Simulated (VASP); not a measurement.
# Al (Fm-3m) in VASP: single point with PBEsol+D3(BJ)

Aim: the single point of Al with PBEsol+D3(BJ).

Program: VASP 6.6.1. These are calculated values, not measurements. Logs are shortened: lines on timing, memory, paths and dates and some standing lists are left out, and cuts for length are marked.

## Step 1: The cell of the first run

Symmetry: Fm-3m, No. 225, cubic system. The conventional cell has a = 3.962 Å, b = 3.962 Å, c = 3.962 Å, α = 90.00°, β = 90.00°, γ = 90.00°. Within 3.7 Å of Al (site symmetry m-3m) lie 12 Al at 2.80 Å.

## Step 2: Single point, PBEsol+D3(BJ)

File INCAR:

```
SYSTEM = Al
PREC = Accurate
ENCUT = 500
EDIFF = 1E-6
ISMEAR = 0
SIGMA = 0.1
LREAL = .False.
LASPH = .True.
NELM = 120
ALGO = Normal
ISIF = 2
LWAVE = .False.
LCHARG = .False.
GGA = PS
IVDW = 12
NBANDS = 8
GGA_COMPAT = .False.
```

File KPOINTS:

```
regular mesh
0
Gamma
  18 18 18
  0 0 0
```

File POSCAR:

```
Al
1.0
    0.0000000000      1.9809156624      1.9809156624
    1.9809156624      0.0000000000      1.9809156624
    1.9809156624      1.9809156624      0.0000000000
Al
1
Direct
    0.0000000000      0.0000000000      0.0000000000
```

Potentials or basis: VASP PAW PBE potentials, release 64 (Al).

Started as:

```sh
$ cat potpaw_PBE.64/Al/POTCAR > POTCAR
$ mpirun -np 1 vasp_std > vasp.out
```

OUTCAR:

```text
SYSTEM = Al
   PREC = Accurate
   ENCUT = 500
   EDIFF = 1E-6
   ISMEAR = 0
   LREAL = .False.
   LASPH = .True.
   NELM = 120
   ISIF = 2
   GGA = PS
   IVDW = 12
 IVDW          = 12

 ion  position               nearest neighbor table
   1  0.000  0.000  0.000-

  LATTYP: Found a face centered cubic cell.
 ALAT       =     3.9618313248

  Lattice vectors:

 A1 = (   0.0000000000,   1.9809156624,   1.9809156624)
 A2 = (   1.9809156624,   0.0000000000,   1.9809156624)
 A3 = (   1.9809156624,   1.9809156624,   0.0000000000)

Analysis of symmetry for initial positions (statically):
=====================================================================
 Subroutine PRICEL returns:
 Original cell was already a primitive cell.

 Routine SETGRP: Setting up the symmetry group for a
 face centered cubic supercell.

 Subroutine GETGRP returns: Found 48 space group operations
 (whereof 48 operations were pure point group operations)
 out of a pool of 48 trial point group operations.

The static configuration has the point symmetry O_h .

Analysis of symmetry for dynamics (positions and initial velocities):
=====================================================================
 Subroutine PRICEL returns:
 Original cell was already a primitive cell.

 Routine SETGRP: Setting up the symmetry group for a
 face centered cubic supercell.

 Subroutine GETGRP returns: Found 48 space group operations
 (whereof 48 operations were pure point group operations)
 out of a pool of 48 trial point group operations.

The dynamic configuration has the point symmetry O_h .

 Subroutine INISYM returns: Found 48 space group operations
 (whereof 48 operations are pure point group operations),
 and found     1 'primitive' translations

----------------------------------------------------------------------------------------

                                     Primitive cell

  volume of cell :      15.5463

  direct lattice vectors                    reciprocal lattice vectors
     0.000000000  1.980915662  1.980915662    -0.252408525  0.252408525  0.252408525
     1.980915662  0.000000000  1.980915662     0.252408525 -0.252408525  0.252408525
     1.980915662  1.980915662  0.000000000     0.252408525  0.252408525 -0.252408525

  length of vectors
     2.801437796  2.801437796  2.801437796     0.437184389  0.437184389  0.437184389

  position of ions in fractional coordinates (direct lattice)
     0.000000000  0.000000000  0.000000000

  ion indices of the primitive-cell ions
   primitive index   ion index
                 1           1

----------------------------------------------------------------------------------------

 KPOINTS: regular mesh

Automatic generation of k-mesh.
 Grid dimensions read from file:
 generate k-points for:   18   18   18

 Generating k-lattice:

  Cartesian coordinates                     Fractional coordinates (reciprocal lattice)
    -0.014022696  0.014022696  0.014022696     0.055555556  0.000000000  0.000000000
     0.014022696 -0.014022696  0.014022696     0.000000000  0.055555556  0.000000000
     0.014022696  0.014022696 -0.014022696     0.000000000  0.000000000  0.055555556

  Length of vectors
     0.024288022  0.024288022  0.024288022

  Shift w.r.t. Gamma in fractional coordinates (k-lattice)
     0.000000000  0.000000000  0.000000000

 Subroutine IBZKPT returns following result:
 ===========================================

 Found    195 irreducible k-points:

 Following reciprocal coordinates:
            Coordinates               Weight
  0.000000  0.000000  0.000000      1.000000
  0.055556  0.000000  0.000000      8.000000
  0.111111  0.000000  0.000000      8.000000
  0.166667  0.000000  0.000000      8.000000
  0.222222  0.000000  0.000000      8.000000
  0.277778  0.000000  0.000000      8.000000
[... 16 lines left out ...]
 -0.277778  0.055556  0.000000     24.000000
 -0.222222  0.055556  0.000000     24.000000
 [... further k-points ...]
   k-points           NKPTS =    195   k-points in BZ     NKDIM =    195   number of bands    NBANDS=      8
   number of dos      NEDOS =    301   number of ions     NIONS =      1
   total plane-waves  NPLWV =   8000
   dimension x,y,z NGX =    20 NGY =   20 NGZ =   20
   dimension x,y,z NGXF=    40 NGYF=   40 NGZF=   40
   ions per type =               1
   NGX,Y,Z   is equivalent  to a cutoff of  11.87, 11.87, 11.87 a.u.
   NGXF,Y,Z  is equivalent  to a cutoff of  23.74, 23.74, 23.74 a.u.
 SYSTEM =  Al
   PREC   = accura    normal or accurate (medium, high low for compatibility)
   ISTART =      0    job   : 0-new  1-cont  2-samecut
   ICHARG =      2    charge: 1-file 2-atom 10-const
   ISPIN  =      1    spin polarized calculation?
   LNONCOLLINEAR =      F non collinear calculations
   LSORBIT =      F    spin-orbit coupling
   LASPH  =      T    aspherical Exc in radial PAW
   ENCUT  =  500.0 eV  36.75 Ry    6.06 a.u.   5.11  5.11  5.11*2*pi/ulx,y,z
   NELM   =    120;   NELMIN=  2; NELMDL= -5     # of ELM steps
   EDIFF  = 0.1E-05   stopping-criterion for ELM
   LREAL  =      F    real-space projection
   EDIFFG = 0.1E-04   stopping-criterion for IOM
   NSW    =      0    number of steps for IOM
   IBRION =     -1    ionic relax: 0-MD 1-quasi-New 2-CG
   NFREE  =      0    steps in history (QN), initial steepest desc. (CG)
   ISIF   =      2    stress and relaxation
   ISYM   =      2    0-nonsym 1-usesym 2-fastsym
   POTIM  = 0.5000    time-step for ionic-motion
   TEBEG  =    0.0;   TEEND  =   0.0 temperature during run
   PSTRESS=    0.0 pullay stress
   NELECT =       3.0000    total number of electrons
   NUPDOWN=      -1.0000    fix difference up-down
   EMIN   =  10.00;   EMAX   =-10.00  energy-range for DOS
   EFERMI =   0.00;   METHOD = LEGACY
   ISMEAR =     0;   SIGMA  =   0.10  broadening in eV -4-tet -1-fermi 0-gaus
   EFERMI_NEDOS =   21; number of points for ismear=-14 and -15
   IALGO  =     38    algorithm
   IMIX   =      4    mixing-type and parameters
     AMIX     =   0.40;   BMIX     =  1.00
     AMIX_MAG =   1.60;   BMIX_MAG =  1.00
  volume/ion in A,a.u.               =      15.55       104.91
  Fermi-wavevector in a.u.,A,eV,Ry     =   0.946032  1.787742 12.176901  0.894977
  Thomas-Fermi vector in A             =   2.073991
   LORBIT       =      0    0 simple, 1 ext, 2 COOP (PROOUT), +10 PAW based schemes
   GGA     = PS    functional components
   LHFCALC =     F    Hartree Fock is set to
   AEXX    =    0.0000 exact exchange contribution
   IVDW    =    12    specifies the selected vdW correction
   LEPSILON=     F    determine dielectric tensor
   LRPA    =     F    only Hartree local field effects (RPA)
 non-spin polarized calculation
 Gauss-broadening in eV      SIGMA  =   0.10
  energy-cutoff  :      500.00
  volume of cell :       15.55
 maximum number of plane-waves:       411
   NGX = 11   NGY = 11   NGZ = 11

 number of electron       3.0000000 magnetization

 Free energy of the ion-electron system (eV)
  ---------------------------------------------------
  ext. energy  EPLUGINS =         0.00000000
  ---------------------------------------------------
  free energy    TOTEN  =        -4.08361847 eV

  energy without entropy =       -4.08076587  energy(sigma->0) =       -4.08219217

 E-fermi :   8.5774     XC(G=0): -10.4758

 val. band max:        8.5721616319   @ k =  -0.4444   0.3333   0.1111
 cond. band min:       8.5933366403   @ k =  -0.2222   0.3889   0.1667
 fundamental gap:      0.0211750084
 Fermi energy:         8.5773836566

 k-point     1 :       0.0000    0.0000    0.0000
  band No.  band energies     occupation
      1      -2.9635      2.00000
      2      21.5119      0.00000
      3      21.5119      0.00000
      4      21.5119      0.00000
      5      23.4655      0.00000
      6      23.4655      0.00000
      7      23.4655      0.00000
      8      25.5088      0.00000

 k-point     2 :       0.0556    0.0000    0.0000
  band No.  band energies     occupation
      1      -2.8762      2.00000
      2      20.0296      0.00000
      3      21.2502      0.00000
      4      21.2502      0.00000
      5      23.8660      0.00000
      6      23.8660      0.00000
      7      23.9479      0.00000
      8      26.4468      0.00000

 k-point     3 :       0.1111    0.0000    0.0000
  band No.  band energies     occupation
      1      -2.6148      2.00000
      2      17.7521      0.00000
      3      20.7755      0.00000
      4      20.7755      0.00000
      5      23.9554      0.00000
      6      24.7334      0.00000
      7      24.7334      0.00000
      8      27.0391      0.00000

 k-point     4 :       0.1667    0.0000    0.0000
  band No.  band energies     occupation
      1      -2.1802      2.00000
      2      15.4457      0.00000
      3      20.3422      0.00000
      4      20.3422      0.00000
      5      23.7615      0.00000
      6      25.3373      0.00000
      7      25.3373      0.00000
      8      26.3728      0.00000

 k-point     5 :       0.2222    0.0000    0.0000
  band No.  band energies     occupation
      1      -1.5742      2.00000
      2      13.2145      0.00000
      3      20.0183      0.00000
      4      20.0183      0.00000
      5      23.5681      0.00000
      6      24.4274      0.00000
      7      24.4274      0.00000
      8      27.4422      0.00000
[... 177 lines left out ...]
 k-point    22 :      -0.3333    0.0556    0.0000
  band No.  band energies     occupation
      1       0.5676      2.00000
      2       8.5297      1.49996
      3      18.0412      0.00000
      4      20.9525      0.00000
      5      21.1316      0.00000
      6      22.5612      0.00000
      7      24.1644      0.00000
      8      27.1380      0.00000

 k-point    23 :      -0.2778    0.0556    0.0000
  band No.  band energies     occupation
      1      -0.4276      2.00000
      2      10.4775      0.00000
      3      18.0610      0.00000
      4      21.0352      0.00000
      5      21.9533      0.00000
      6      23.4442      0.00000
      7      24.1284      0.00000
      8      27.9551      0.00000

 k-point    24 :      -0.2222    0.0556    0.0000
  band No.  band energies     occupation
      1      -1.2579      2.00000
      2      12.5517      0.00000
      3      18.2281      0.00000
      4      21.1680      0.00000
      5      22.9854      0.00000
      6      24.0931      0.00000
      7      24.5614      0.00000
      8      26.8113      0.00000

 [... further k-points ...]

------------------------ aborting loop because EDIFF is reached ----------------------------------------

 Edisp (eV)   -0.33725

 E8    (eV) :    -0.2271

  FORCE on cell =-STRESS in cart. coord.  units (eV):
  Direction    XX          YY          ZZ          XY          YZ          ZX
  --------------------------------------------------------------------------------------
  -------------------------------------------------------------------------------------
  Total       0.00819     0.00819     0.00819    -0.00000    -0.00000    -0.00000
  in kB       0.84441     0.84441     0.84441    -0.00000    -0.00000    -0.00000
  external pressure =        0.84 kB  Pullay stress =        0.00 kB

 VOLUME and BASIS-vectors are now :
 -----------------------------------------------------------------------------
  energy-cutoff  :      500.00
  volume of cell :       15.55
      direct lattice vectors                 reciprocal lattice vectors
     0.000000000  1.980915662  1.980915662    -0.252408525  0.252408525  0.252408525
     1.980915662  0.000000000  1.980915662     0.252408525 -0.252408525  0.252408525
     1.980915662  1.980915662  0.000000000     0.252408525  0.252408525 -0.252408525

 POSITION                                       TOTAL-FORCE (eV/Angst)
 -----------------------------------------------------------------------------------
      0.00000      0.00000      0.00000         0.000000      0.000000      0.000000
 -----------------------------------------------------------------------------------
    total drift:                                0.000000      0.000000      0.000000

  FREE ENERGIE OF THE ION-ELECTRON SYSTEM (eV)
  ---------------------------------------------------
  free  energy   TOTEN  =        -4.4208665135 eV

  energy  without entropy=       -4.4180139138  energy(sigma->0) =       -4.41944021
```

Wall time 7.6 s (1 thread of Intel Xeon 8481C, shared host); peak memory 0.14 GiB.

What came out:

| Item | Value |
| --- | --- |
| Free energy | -4.4209 eV |
| Pressure | 0.1 GPa |
| Band gap on the k mesh | zero (an odd number of electrons rules out a gap without spin polarisation) |
| Dispersion energy per atom | -0.337 eV |

Caveat: the PAW data sets were made with another functional, which shifts forces and pressure a little.

The gap in the log of VASP goes by the Fermi energy; the results here count the filled bands.